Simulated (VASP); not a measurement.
# Te (Fm-3m) in VASP: single point with LDA

Aim: the single point of Te with LDA.

Program: VASP 6.6.1. These are calculated values, not measurements. Logs are shortened: lines on timing, memory, paths and dates and some standing lists are left out, and cuts for length are marked.

## Step 1: The cell of the first run

It takes space group Fm-3m (No. 225, cubic). Conventional cell: a = 5.945 Å, b = 5.945 Å, c = 5.945 Å, α = 90.00°, β = 90.00°, γ = 90.00°. Within 5.5 Å of Te (site symmetry m-3m) lie 12 Te at 4.20 Å.

## Step 2: Single point, LDA

The input, INCAR:

```
SYSTEM = Te
ALGO = Normal
EDIFF = 1E-6
ENCUT = 500
GGA_COMPAT = .False.
ISIF = 2
ISMEAR = 1
LASPH = .True.
LCHARG = .False.
LREAL = .False.
LWAVE = .False.
NBANDS = 9
NELM = 120
PREC = Accurate
SIGMA = 0.2
```

The input, KPOINTS:

```
k-points
0
Gamma
  5 5 5
  0 0 0
```

The input, POSCAR:

```
Te
1.0
    0.0000000000      2.9723950000      2.9723950000
    2.9723950000      0.0000000000      2.9723950000
    2.9723950000      2.9723950000      0.0000000000
Te
1
Direct
    0.5000000000      0.5000000000      0.5000000000
```

Potentials or basis: VASP PAW LDA potentials, release 64 (Te).

Launch:

```sh
cat potpaw_LDA.64/Te/POTCAR > POTCAR
mpirun -np 1 vasp_std > vasp.out
```

OUTCAR:

```text
SYSTEM = Te
   EDIFF = 1E-6
   ENCUT = 500
   ISIF = 2
   ISMEAR = 1
   LASPH = .True.
   LREAL = .False.
   NELM = 120
   PREC = Accurate

 ion  position               nearest neighbor table
   1  0.500  0.500  0.500-

  LATTYP: Found a face centered cubic cell.
 ALAT       =     5.9447900000

  Lattice vectors:

 A1 = (   0.0000000000,   2.9723950000,   2.9723950000)
 A2 = (   2.9723950000,   0.0000000000,   2.9723950000)
 A3 = (   2.9723950000,   2.9723950000,   0.0000000000)

Analysis of symmetry for initial positions (statically):
=====================================================================
 Subroutine PRICEL returns:
 Original cell was already a primitive cell.

 Routine SETGRP: Setting up the symmetry group for a
 face centered cubic supercell.

 Subroutine GETGRP returns: Found 48 space group operations
 (whereof 48 operations were pure point group operations)
 out of a pool of 48 trial point group operations.

The static configuration has the point symmetry O_h .

Analysis of symmetry for dynamics (positions and initial velocities):
=====================================================================
 Subroutine PRICEL returns:
 Original cell was already a primitive cell.

 Routine SETGRP: Setting up the symmetry group for a
 face centered cubic supercell.

 Subroutine GETGRP returns: Found 48 space group operations
 (whereof 48 operations were pure point group operations)
 out of a pool of 48 trial point group operations.

The dynamic configuration has the point symmetry O_h .

 Subroutine INISYM returns: Found 48 space group operations
 (whereof 48 operations are pure point group operations),
 and found     1 'primitive' translations

----------------------------------------------------------------------------------------

                                     Primitive cell

  volume of cell :      52.5230

  direct lattice vectors                    reciprocal lattice vectors
     0.000000000  2.972395000  2.972395000    -0.168214521  0.168214521  0.168214521
     2.972395000  0.000000000  2.972395000     0.168214521 -0.168214521  0.168214521
     2.972395000  2.972395000  0.000000000     0.168214521  0.168214521 -0.168214521

  length of vectors
     4.203601322  4.203601322  4.203601322     0.291356096  0.291356096  0.291356096

  position of ions in fractional coordinates (direct lattice)
     0.500000000  0.500000000  0.500000000

  ion indices of the primitive-cell ions
   primitive index   ion index
                 1           1

----------------------------------------------------------------------------------------

 KPOINTS: k-points

Automatic generation of k-mesh.
 Grid dimensions read from file:
 generate k-points for:    5    5    5

 Generating k-lattice:

  Cartesian coordinates                     Fractional coordinates (reciprocal lattice)
    -0.033642904  0.033642904  0.033642904     0.200000000  0.000000000  0.000000000
     0.033642904 -0.033642904  0.033642904     0.000000000  0.200000000  0.000000000
     0.033642904  0.033642904 -0.033642904     0.000000000  0.000000000  0.200000000

  Length of vectors
     0.058271219  0.058271219  0.058271219

  Shift w.r.t. Gamma in fractional coordinates (k-lattice)
     0.000000000  0.000000000  0.000000000

 Subroutine IBZKPT returns following result:
 ===========================================

 Found     10 irreducible k-points:

 Following reciprocal coordinates:
            Coordinates               Weight
  0.000000  0.000000  0.000000      1.000000
  0.200000  0.000000  0.000000      8.000000
  0.400000  0.000000  0.000000      8.000000
  0.200000  0.200000  0.000000      6.000000
  0.400000  0.200000  0.000000     24.000000
 -0.400000  0.200000  0.000000     24.000000
 -0.200000  0.200000  0.000000     12.000000
  0.400000  0.400000  0.000000      6.000000
 -0.400000  0.400000  0.000000     12.000000
 -0.400000  0.400000  0.200000     24.000000
   k-points           NKPTS =     10   k-points in BZ     NKDIM =     10   number of bands    NBANDS=      9
   number of dos      NEDOS =    301   number of ions     NIONS =      1
   total plane-waves  NPLWV =  32768
   dimension x,y,z NGX =    32 NGY =   32 NGZ =   32
   dimension x,y,z NGXF=    64 NGYF=   64 NGZF=   64
   ions per type =               1
   NGX,Y,Z   is equivalent  to a cutoff of  12.66, 12.66, 12.66 a.u.
   NGXF,Y,Z  is equivalent  to a cutoff of  25.31, 25.31, 25.31 a.u.
 SYSTEM =  Te
   PREC   = accura    normal or accurate (medium, high low for compatibility)
   ISTART =      0    job   : 0-new  1-cont  2-samecut
   ICHARG =      2    charge: 1-file 2-atom 10-const
   ISPIN  =      1    spin polarized calculation?
   LNONCOLLINEAR =      F non collinear calculations
   LSORBIT =      F    spin-orbit coupling
   LASPH  =      T    aspherical Exc in radial PAW
   ENCUT  =  500.0 eV  36.75 Ry    6.06 a.u.   7.66  7.66  7.66*2*pi/ulx,y,z
   NELM   =    120;   NELMIN=  2; NELMDL= -5     # of ELM steps
   EDIFF  = 0.1E-05   stopping-criterion for ELM
   LREAL  =      F    real-space projection
   EDIFFG = 0.1E-04   stopping-criterion for IOM
   NSW    =      0    number of steps for IOM
   IBRION =     -1    ionic relax: 0-MD 1-quasi-New 2-CG
   NFREE  =      0    steps in history (QN), initial steepest desc. (CG)
   ISIF   =      2    stress and relaxation
   ISYM   =      2    0-nonsym 1-usesym 2-fastsym
   POTIM  = 0.5000    time-step for ionic-motion
   TEBEG  =    0.0;   TEEND  =   0.0 temperature during run
   PSTRESS=    0.0 pullay stress
   NELECT =       6.0000    total number of electrons
   NUPDOWN=      -1.0000    fix difference up-down
   EMIN   =  10.00;   EMAX   =-10.00  energy-range for DOS
   EFERMI =   0.00;   METHOD = LEGACY
   ISMEAR =     1;   SIGMA  =   0.20  broadening in eV -4-tet -1-fermi 0-gaus
   EFERMI_NEDOS =   21; number of points for ismear=-14 and -15
   IALGO  =     38    algorithm
   IMIX   =      4    mixing-type and parameters
     AMIX     =   0.40;   BMIX     =  1.00
     AMIX_MAG =   1.60;   BMIX_MAG =  1.00
  volume/ion in A,a.u.               =      52.52       354.44
  Fermi-wavevector in a.u.,A,eV,Ry     =   0.794344  1.501093  8.585041  0.630983
  Thomas-Fermi vector in A             =   1.900458
   LORBIT       =      0    0 simple, 1 ext, 2 COOP (PROOUT), +10 PAW based schemes
   GGA     = CA    functional components
   LHFCALC =     F    Hartree Fock is set to
   AEXX    =    0.0000 exact exchange contribution
   IVDW    =     0    specifies the selected vdW correction
   LEPSILON=     F    determine dielectric tensor
   LRPA    =     F    only Hartree local field effects (RPA)
 non-spin polarized calculation
 Methfessel and Paxton  Order N= 1 SIGMA  =   0.20
  energy-cutoff  :      500.00
  volume of cell :       52.52
 maximum number of plane-waves:      1363
   NGX = 15   NGY = 15   NGZ = 15

 number of electron       5.9999999 magnetization

 Free energy of the ion-electron system (eV)
  ---------------------------------------------------
  ext. energy  EPLUGINS =         0.00000000
  ---------------------------------------------------
  free energy    TOTEN  =        -2.08323384 eV

  energy without entropy =       -2.07721685  energy(sigma->0) =       -2.08122818

 E-fermi :   0.9807     XC(G=0):  -7.7784

 val. band max:        0.9215127479   @ k =  -0.4000   0.4000   0.0000
 cond. band min:       0.9911962224   @ k =   0.4000   0.2000   0.0000
 fundamental gap:      0.0696834745
 Fermi energy:         0.9807335043

 k-point     1 :       0.0000    0.0000    0.0000
  band No.  band energies     occupation
      1      -9.5532      2.00000
      2       2.0387     -0.00000
      3       2.0387     -0.00000
      4       2.0387     -0.00000
      5       6.3046      0.00000
      6       9.8141      0.00000
      7       9.8141      0.00000
      8       9.8141      0.00000
      9      11.7894      0.00000

 k-point     2 :       0.2000    0.0000    0.0000
  band No.  band energies     occupation
      1      -9.3323      2.00000
      2       0.5112      2.00445
      3       1.8767     -0.00000
      4       1.8767     -0.00000
      5       7.2968      0.00000
      6       9.4314      0.00000
      7      10.1036      0.00000
      8      10.1036      0.00000
      9      11.7653      0.00000

 k-point     3 :       0.4000    0.0000    0.0000
  band No.  band energies     occupation
      1      -8.9137      2.00000
      2      -1.2017      2.00000
      3       1.6444     -0.00003
      4       1.6444     -0.00003
      5       6.9699      0.00000
      6       9.5199      0.00000
      7       9.5199      0.00000
      8      10.8854      0.00000
      9      12.5529      0.00000

 k-point     4 :       0.2000    0.2000    0.0000
  band No.  band energies     occupation
      1      -9.2585      2.00000
      2       0.6071      2.02391
      3       1.5195     -0.00093
      4       1.5195     -0.00093
      5       7.7796      0.00000
      6       8.1116      0.00000
      7      10.1300      0.00000
      8      11.0046      0.00000
      9      11.0046      0.00000

 k-point     5 :       0.4000    0.2000    0.0000
  band No.  band energies     occupation
      1      -8.8966      2.00000
      2      -0.6716      2.00000
      3       0.9912      0.91159
      4       1.2523     -0.06639
      5       7.3911      0.00000
      6       8.5113      0.00000
      7       9.9000      0.00000
      8      10.9610      0.00000
      9      13.3755      0.00000

 k-point     6 :      -0.4000    0.2000    0.0000
  band No.  band energies     occupation
      1      -8.7355      2.00000
      2      -1.1072      2.00000
      3       0.4810      2.00233
      4       1.3944     -0.01275
      5       7.5805      0.00000
      6       8.7863      0.00000
      7      10.3394      0.00000
      8      11.0945      0.00000
      9      13.3314      0.00000

 k-point     7 :      -0.2000    0.2000    0.0000
  band No.  band energies     occupation
      1      -9.0369      2.00000
      2      -0.3099      2.00000
      3       0.8352      1.93844
      4       1.7833     -0.00000
      5       8.4749      0.00000
      6       9.0250      0.00000
      7       9.2232      0.00000
      8      10.4403      0.00000
      9      10.9747      0.00000

 k-point     8 :       0.4000    0.4000    0.0000
  band No.  band energies     occupation
      1      -8.6986      2.00000
      2      -0.9233      2.00000
      3       0.8494      1.88779
      4       0.8494      1.88779
      5       6.2352      0.00000
      6       6.9019      0.00000
      7      12.8969      0.00000
      8      13.6296      0.00000
      9      13.6296      0.00000

 k-point     9 :      -0.4000    0.4000    0.0000
  band No.  band energies     occupation
      1      -8.5929      2.00000
      2      -0.8963      2.00000
      3       0.0137      2.00000
      4       0.9215      1.47764
      5       6.4859      0.00000
      6       8.0099      0.00000
      7      12.0274      0.00000
      8      12.5566      0.00000
      9      13.6599      0.00000

 k-point    10 :      -0.4000    0.4000    0.2000
  band No.  band energies     occupation
      1      -8.6504      2.00000
      2      -0.7176      2.00000
      3       0.0223      2.00000
      4       0.8094      2.00632
      5       7.6643      0.00000
      6       8.7719      0.00000
      7       9.5881      0.00000
      8      11.7968      0.00000
      9      13.7157      0.00000

------------------------ aborting loop because EDIFF is reached ----------------------------------------

  FORCE on cell =-STRESS in cart. coord.  units (eV):
  Direction    XX          YY          ZZ          XY          YZ          ZX
  --------------------------------------------------------------------------------------
  -------------------------------------------------------------------------------------
  Total       -2.7145326     -2.7145326     -2.7145326     -0.0000000     -0.0000000      0.0000000
  in kB      -82.8049074    -82.8049074    -82.8049074     -0.0000000     -0.0000000      0.0000000
  external PRESSURE =     -82.8049074 kB  Pullay stress =       0.0000000 kB

 VOLUME and BASIS-vectors are now :
 -----------------------------------------------------------------------------
  energy-cutoff  :      500.00
  volume of cell :       52.52
      direct lattice vectors                 reciprocal lattice vectors
     0.000000000  2.972395000  2.972395000    -0.168214521  0.168214521  0.168214521
     2.972395000  0.000000000  2.972395000     0.168214521 -0.168214521  0.168214521
     2.972395000  2.972395000  0.000000000     0.168214521  0.168214521 -0.168214521

 POSITION                                       TOTAL-FORCE (eV/Angst)
 -----------------------------------------------------------------------------------
      2.97240      2.97240      2.97240         0.000000      0.000000      0.000000
 -----------------------------------------------------------------------------------
    total drift:                               -0.000000     -0.000000      0.000000

  FREE ENERGIE OF THE ION-ELECTRON SYSTEM (eV)
  ---------------------------------------------------
  free  energy   TOTEN  =        -2.0832338369 eV

  energy  without entropy=       -2.0772168550  energy(sigma->0) =       -2.08122818
```

Wall time 5.2 s (1 thread of Intel Xeon 8259CL, shared host); peak memory 0.14 GiB.

Results:

```yaml
Free_energy: -2.0832 eV
Pressure: -8.3 GPa
Band_gap_on_the_k_mesh: zero (band 3 reaches 2.04 eV, above the bottom of band 4 at 0.81 eV)
```

Levels at points of the mesh, in eV from the Fermi level:
| k point | band 1 | band 2 | band 3 | band 4 | band 5 | band 6 |
| --- | --- | --- | --- | --- | --- | --- |
| (0.00, 0.00, 0.00) | -10.53 | 1.06 | 1.06 | 1.06 | 5.32 | 8.83 |

Caveat: the k points lie up to 0.37 Å⁻¹ apart; spin-orbit coupling is left out, which moves the levels of the heavy elements.
